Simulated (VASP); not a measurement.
Set up this calculation in VASP 6.6.1, as the native input.

* Task: single point
* Functional: PBE
* Dispersion: D3(BJ)
* Potentials or basis: VASP PAW PBE potentials, release 64 (Sn_d, S)
* Cutoff: 500 eV
* k mesh: 6 × 6 × 4
* Occupations: gaussian, width 0.1 eV
* Spin: no spin polarisation
* Dipole correction: no
* Further INCAR settings: ALGO = Normal; EDIFF = 1e-06; NBANDS = 20

The structure of SnS2 lies in POSCAR:

```
SnS2
1.0
    3.5983003419      0.0000000000      0.0000000000
   -1.7991501709      3.1162195065      0.0000000000
    0.0000000000      0.0000000000      5.4940000000
Sn S
1 2
Direct
    0.0000000000      0.0000000000      0.0000000000
    0.6666666667      0.3333333333      0.2639000000
    0.3333333333      0.6666666667      0.7361000000
```

The input as run:

INCAR

```
SYSTEM = SnS2
PREC = Accurate
ENCUT = 500
EDIFF = 1E-6
ISMEAR = 0
SIGMA = 0.1
LREAL = .False.
LASPH = .True.
NELM = 120
ALGO = Normal
ISIF = 2
LWAVE = .False.
LCHARG = .False.
GGA = PE
IVDW = 12
NBANDS = 20
GGA_COMPAT = .False.
```

KPOINTS

```
Automatic mesh
0
Gamma
  6 6 4
  0 0 0
```

Potentials or basis: VASP PAW PBE potentials, release 64 (Sn_d, S).

Run with:

```bash
$ cat potpaw_PBE.64/Sn_d/POTCAR potpaw_PBE.64/S/POTCAR > POTCAR
$ mpirun -np 1 vasp_std > vasp.out
```

It gave:

- Pressure: 6.1 GPa
- Largest force: 0.455 eV/Å
- Band gap on the k mesh: 1.23 eV (least direct gap 1.84 eV)
- Dispersion energy per atom: -0.363 eV

Caveat: the cell stands under pressure; spin-orbit coupling is left out, which moves the levels of the heavy elements.

Run time: 23 s on 1 thread of AMD EPYC 7R13 Processor (Zen 3) (shared host), peak memory 0.16 GiB.
